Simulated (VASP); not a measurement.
# Sn3Se (Pm-3m) in VASP: notebook

Runs on Sn3Se. Level: revPBE. Tasks: single point.

All numbers are computed with VASP 6.6.1; they aren't measurements. Logs are shortened: lines on timing, memory, paths and dates and some standing lists are left out, and cuts for length are marked.

**1. The cell of the first run**

It takes space group Pm-3m (No. 221, cubic). Conventional cell: a = 4.810 Å, b = 4.810 Å, c = 4.810 Å, α = 90.00°, β = 90.00°, γ = 90.00°. Within 4.5 Å of Se (site symmetry m-3m) lie 12 Sn at 3.40 Å. Sn (site symmetry 4/mmm) has 4 Se at 3.40 Å and 8 Sn at 3.40 Å within 4.5 Å.

**2. Single point, revPBE**

INCAR reads:

```
ALGO = Normal
EDIFF = 1E-6
ENCUT = 500
GGA = RE
GGA_COMPAT = False
ISIF = 2
ISMEAR = -1
LASPH = True
LCHARG = False
LREAL = False
LWAVE = False
NBANDS = 32
NELM = 120
PREC = Accurate
SIGMA = 0.1
```

KPOINTS reads:

```
k-points
0
Gamma
  5 5 5
```

POSCAR reads:

```
Sn3Se
1.0
    4.8098504253      0.0000000000      0.0000000000
    0.0000000000      4.8098504253      0.0000000000
    0.0000000000      0.0000000000      4.8098504253
Se Sn
1 3
Direct
    0.0000000000      0.0000000000      0.0000000000
    0.0000000000      0.5000000000      0.5000000000
    0.5000000000      0.0000000000      0.5000000000
    0.5000000000      0.5000000000      0.0000000000
```

Potentials or basis: VASP PAW PBE potentials, release 64 (Se, Sn_d).

The run is started by

```console
> cat potpaw_PBE.64/Se/POTCAR potpaw_PBE.64/Sn_d/POTCAR > POTCAR
> mpirun -np 1 vasp_std > vasp.out
```

OUTCAR:

```text
EDIFF = 1E-6
   ENCUT = 500
   GGA = RE
   ISIF = 2
   ISMEAR = -1
   LASPH = True
   LREAL = False
   NELM = 120
   PREC = Accurate

 ion  position               nearest neighbor table
   1  0.000  0.000  0.000-
   2  0.000  0.500  0.500-   3 3.40   4 3.40   4 3.40   3 3.40   3 3.40   4 3.40   4 3.40   3 3.40

   3  0.500  0.000  0.500-   2 3.40   4 3.40   4 3.40   2 3.40   4 3.40   4 3.40   2 3.40   2 3.40

   4  0.500  0.500  0.000-   2 3.40   3 3.40   2 3.40   3 3.40   3 3.40   3 3.40   2 3.40   2 3.40

  LATTYP: Found a simple cubic cell.
 ALAT       =     4.8098504253

  Lattice vectors:

 A1 = (   4.8098504253,   0.0000000000,   0.0000000000)
 A2 = (   0.0000000000,   4.8098504253,   0.0000000000)
 A3 = (   0.0000000000,   0.0000000000,   4.8098504253)

Analysis of symmetry for initial positions (statically):
=====================================================================
 Subroutine PRICEL returns:
 Original cell was already a primitive cell.

 Routine SETGRP: Setting up the symmetry group for a
 simple cubic supercell.

 Subroutine GETGRP returns: Found 48 space group operations
 (whereof 48 operations were pure point group operations)
 out of a pool of 48 trial point group operations.

The static configuration has the point symmetry O_h .

Analysis of symmetry for dynamics (positions and initial velocities):
=====================================================================
 Subroutine PRICEL returns:
 Original cell was already a primitive cell.

 Routine SETGRP: Setting up the symmetry group for a
 simple cubic supercell.

 Subroutine GETGRP returns: Found 48 space group operations
 (whereof 48 operations were pure point group operations)
 out of a pool of 48 trial point group operations.

The dynamic configuration has the point symmetry O_h .

 Subroutine INISYM returns: Found 48 space group operations
 (whereof 48 operations are pure point group operations),
 and found     1 'primitive' translations

----------------------------------------------------------------------------------------

                                     Primitive cell

  volume of cell :     111.2743

  direct lattice vectors                    reciprocal lattice vectors
     4.809850425  0.000000000  0.000000000     0.207906673  0.000000000  0.000000000
     0.000000000  4.809850425  0.000000000     0.000000000  0.207906673  0.000000000
     0.000000000  0.000000000  4.809850425     0.000000000  0.000000000  0.207906673

  length of vectors
     4.809850425  4.809850425  4.809850425     0.207906673  0.207906673  0.207906673

  position of ions in fractional coordinates (direct lattice)
     0.000000000  0.000000000  0.000000000
     0.000000000  0.500000000  0.500000000
     0.500000000  0.000000000  0.500000000
     0.500000000  0.500000000  0.000000000

  ion indices of the primitive-cell ions
   primitive index   ion index
                 1           1
                 2           2
                 3           3
                 4           4

----------------------------------------------------------------------------------------

 KPOINTS: k-points

Automatic generation of k-mesh.
 Grid dimensions read from file:
 generate k-points for:    5    5    5

 Generating k-lattice:

  Cartesian coordinates                     Fractional coordinates (reciprocal lattice)
     0.041581335  0.000000000  0.000000000     0.200000000  0.000000000  0.000000000
     0.000000000  0.041581335  0.000000000     0.000000000  0.200000000  0.000000000
     0.000000000  0.000000000  0.041581335     0.000000000  0.000000000  0.200000000

  Length of vectors
     0.041581335  0.041581335  0.041581335

  Shift w.r.t. Gamma in fractional coordinates (k-lattice)
     0.000000000  0.000000000  0.000000000

 Subroutine IBZKPT returns following result:
 ===========================================

 Found     10 irreducible k-points:

 Following reciprocal coordinates:
            Coordinates               Weight
  0.000000  0.000000  0.000000      1.000000
  0.200000  0.000000  0.000000      6.000000
  0.400000  0.000000  0.000000      6.000000
  0.200000  0.200000  0.000000     12.000000
  0.400000  0.200000  0.000000     24.000000
  0.400000  0.400000  0.000000     12.000000
  0.200000  0.200000  0.200000      8.000000
  0.400000  0.200000  0.200000     24.000000
  0.400000  0.400000  0.200000     24.000000
  0.400000  0.400000  0.400000      8.000000
   k-points           NKPTS =     10   k-points in BZ     NKDIM =     10   number of bands    NBANDS=     32
   number of dos      NEDOS =    301   number of ions     NIONS =      4
   total plane-waves  NPLWV =  46656
   dimension x,y,z NGX =    36 NGY =   36 NGZ =   36
   dimension x,y,z NGXF=    72 NGYF=   72 NGZF=   72
   ions per type =               1   3
   NGX,Y,Z   is equivalent  to a cutoff of  12.44, 12.44, 12.44 a.u.
   NGXF,Y,Z  is equivalent  to a cutoff of  24.89, 24.89, 24.89 a.u.
 SYSTEM =  unknown system
   PREC   = accura    normal or accurate (medium, high low for compatibility)
   ISTART =      0    job   : 0-new  1-cont  2-samecut
   ICHARG =      2    charge: 1-file 2-atom 10-const
   ISPIN  =      1    spin polarized calculation?
   LNONCOLLINEAR =      F non collinear calculations
   LSORBIT =      F    spin-orbit coupling
   LASPH  =      T    aspherical Exc in radial PAW
   ENCUT  =  500.0 eV  36.75 Ry    6.06 a.u.   8.77  8.77  8.77*2*pi/ulx,y,z
   NELM   =    120;   NELMIN=  2; NELMDL= -5     # of ELM steps
   EDIFF  = 0.1E-05   stopping-criterion for ELM
   LREAL  =      F    real-space projection
   EDIFFG = 0.1E-04   stopping-criterion for IOM
   NSW    =      0    number of steps for IOM
   IBRION =     -1    ionic relax: 0-MD 1-quasi-New 2-CG
   NFREE  =      0    steps in history (QN), initial steepest desc. (CG)
   ISIF   =      2    stress and relaxation
   ISYM   =      2    0-nonsym 1-usesym 2-fastsym
   POTIM  = 0.5000    time-step for ionic-motion
   TEBEG  =    0.0;   TEEND  =   0.0 temperature during run
   PSTRESS=    0.0 pullay stress
   NELECT =      48.0000    total number of electrons
   NUPDOWN=      -1.0000    fix difference up-down
   EMIN   =  10.00;   EMAX   =-10.00  energy-range for DOS
   EFERMI =   0.00;   METHOD = LEGACY
   ISMEAR =    -1;   SIGMA  =   0.10  broadening in eV -4-tet -1-fermi 0-gaus
   EFERMI_NEDOS =   21; number of points for ismear=-14 and -15
   IALGO  =     38    algorithm
   IMIX   =      4    mixing-type and parameters
     AMIX     =   0.40;   BMIX     =  1.00
     AMIX_MAG =   1.60;   BMIX_MAG =  1.00
  volume/ion in A,a.u.               =      27.82       187.73
  Fermi-wavevector in a.u.,A,eV,Ry     =   1.236964  2.337523 20.817996  1.530080
  Thomas-Fermi vector in A             =   2.371551
   LORBIT       =      0    0 simple, 1 ext, 2 COOP (PROOUT), +10 PAW based schemes
   GGA     = RE    functional components
   LHFCALC =     F    Hartree Fock is set to
   AEXX    =    0.0000 exact exchange contribution
   IVDW    =     0    specifies the selected vdW correction
   LEPSILON=     F    determine dielectric tensor
   LRPA    =     F    only Hartree local field effects (RPA)
 non-spin polarized calculation
  energy-cutoff  :      500.00
  volume of cell :      111.27
 maximum number of plane-waves:      2854
 NGX is ok and might be reduce to    36

 number of electron      48.0000051 magnetization

 Free energy of the ion-electron system (eV)
  ---------------------------------------------------
  ext. energy  EPLUGINS =         0.00000000
  ---------------------------------------------------
  free energy    TOTEN  =       -13.64225629 eV

  energy without entropy =      -13.56956027  energy(sigma->0) =      -13.60590828

 E-fermi :   6.8110     XC(G=0):  -9.9100

 val. band max:        6.7155443947   @ k =   0.4000   0.2000   0.2000
 cond. band min:       6.8166655382   @ k =   0.0000   0.0000   0.0000
 fundamental gap:      0.1011211436
 Fermi energy:         6.8110481165

 k-point     1 :       0.0000    0.0000    0.0000
  band No.  band energies     occupation
      1     -15.0215      2.00000
      2     -15.0215      2.00000
      3     -15.0215      2.00000
      4     -15.0148      2.00000
      5     -15.0148      2.00000
      6     -14.9677      2.00000
[... 24 lines left out ...]
     31      12.2054      0.00000
     32      12.4666      0.00000

 k-point     2 :       0.2000    0.0000    0.0000
  band No.  band energies     occupation
      1     -15.0177      2.00000
      2     -15.0137      2.00000
      3     -15.0053      2.00000
      4     -15.0053      2.00000
      5     -15.0051      2.00000
      6     -14.9565      2.00000
[... 24 lines left out ...]
     31      12.1300      0.00000
     32      12.1300      0.00000

 k-point     3 :       0.4000    0.0000    0.0000
  band No.  band energies     occupation
      1     -15.0120      2.00000
      2     -15.0104      2.00000
      3     -14.9831      2.00000
      4     -14.9748      2.00000
      5     -14.9748      2.00000
      6     -14.9605      2.00000
[... 24 lines left out ...]
     31      10.9543      0.00000
     32      13.3026      0.00000

 k-point     4 :       0.2000    0.2000    0.0000
  band No.  band energies     occupation
      1     -15.0113      2.00000
      2     -15.0085      2.00000
      3     -15.0065      2.00000
      4     -14.9964      2.00000
      5     -14.9851      2.00000
      6     -14.9596      2.00000
[... 24 lines left out ...]
     31      12.3129      0.00000
     32      12.8120      0.00000

 k-point     5 :       0.4000    0.2000    0.0000
  band No.  band energies     occupation
      1     -15.0087      2.00000
      2     -14.9950      2.00000
      3     -14.9936      2.00000
      4     -14.9777      2.00000
      5     -14.9681      2.00000
      6     -14.9552      2.00000
[... 24 lines left out ...]
     31      11.7297      0.00000
     32      14.2004      0.00000

 k-point     6 :       0.4000    0.4000    0.0000
  band No.  band energies     occupation
      1     -15.0026      2.00000
      2     -14.9999      2.00000
      3     -14.9860      2.00000
      4     -14.9659      2.00000
      5     -14.9654      2.00000
      6     -14.9552      2.00000
[... 24 lines left out ...]
     31      12.3970      0.00000
     32      13.8425      0.00000

 k-point     7 :       0.2000    0.2000    0.2000
  band No.  band energies     occupation
      1     -15.0112      2.00000
      2     -15.0112      2.00000
      3     -15.0024      2.00000
      4     -14.9753      2.00000
      5     -14.9753      2.00000
      6     -14.9664      2.00000
[... 24 lines left out ...]
     31      12.4076      0.00000
     32      12.4076      0.00000

 k-point     8 :       0.4000    0.2000    0.2000
  band No.  band energies     occupation
      1     -15.0100      2.00000
      2     -14.9983      2.00000
      3     -14.9935      2.00000
      4     -14.9773      2.00000
      5     -14.9586      2.00000
      6     -14.9568      2.00000
[... 24 lines left out ...]
     31      11.4514      0.00000
     32      13.7436      0.00000

 k-point     9 :       0.4000    0.4000    0.2000
  band No.  band energies     occupation
      1     -15.0041      2.00000
      2     -15.0041      2.00000
      3     -14.9993      2.00000
      4     -14.9781      2.00000
      5     -14.9614      2.00000
      6     -14.9534      2.00000
[... 24 lines left out ...]
     31      12.3995      0.00000
     32      14.0965      0.00000

 k-point    10 :       0.4000    0.4000    0.4000
  band No.  band energies     occupation
      1     -15.0118      2.00000
      2     -15.0072      2.00000
      3     -15.0072      2.00000
      4     -14.9958      2.00000
      5     -14.9627      2.00000
      6     -14.9498      2.00000
[... 24 lines left out ...]
     31      12.3806      0.00000
     32      14.1718      0.00000

------------------------ aborting loop because EDIFF is reached ----------------------------------------

  FORCE on cell =-STRESS in cart. coord.  units (eV):
  Direction    XX          YY          ZZ          XY          YZ          ZX
  --------------------------------------------------------------------------------------
  -------------------------------------------------------------------------------------
  Total       -0.3247512     -0.3247512     -0.3247512     -0.0000000     -0.0000000      0.0000000
  in kB       -4.6759159     -4.6759159     -4.6759159     -0.0000000     -0.0000000      0.0000000
  external PRESSURE =      -4.6759159 kB  Pullay stress =       0.0000000 kB

 VOLUME and BASIS-vectors are now :
 -----------------------------------------------------------------------------
  energy-cutoff  :      500.00
  volume of cell :      111.27
      direct lattice vectors                 reciprocal lattice vectors
     4.809850425  0.000000000  0.000000000     0.207906673  0.000000000  0.000000000
     0.000000000  4.809850425  0.000000000     0.000000000  0.207906673  0.000000000
     0.000000000  0.000000000  4.809850425     0.000000000  0.000000000  0.207906673

 POSITION                                       TOTAL-FORCE (eV/Angst)
 -----------------------------------------------------------------------------------
      0.00000      0.00000      0.00000         0.000000      0.000000      0.000000
      0.00000      2.40493      2.40493         0.000000      0.000000      0.000000
      2.40493      0.00000      2.40493         0.000000      0.000000      0.000000
      2.40493      2.40493      0.00000         0.000000      0.000000      0.000000
 -----------------------------------------------------------------------------------
    total drift:                                0.000000      0.000000      0.000000

  FREE ENERGIE OF THE ION-ELECTRON SYSTEM (eV)
  ---------------------------------------------------
  free  energy   TOTEN  =       -13.6422562916 eV

  energy  without entropy=      -13.5695602739  energy(sigma->0) =      -13.60590828
```

Wall time 30 s (1 thread of Intel Xeon 8481C, shared host); peak memory 0.2 GiB.

What came out:

```
Free energy            : -13.6423 eV
Pressure               : -0.5 GPa
Band gap on the k mesh : zero (bands 24 and 25 overlap by 1.41 eV)
```

Levels at points of the mesh, in eV from the Fermi level:
```tsv
k point	band 20	band 21	band 22	band 23	band 24	band 25	band 26	band 27	band 28	band 29
(0.00, 0.00, 0.00)	-4.06	-4.06	-4.06	0.01	0.01	0.01	2.26	2.26	2.26	4.19
```

Caveat: the PAW data sets were made with another functional, which shifts forces and pressure a little; spin-orbit coupling is left out, which moves the levels of the heavy elements.

[end of part 1 of 3]

The gap in the log of VASP goes by the Fermi energy; the results here count the filled bands.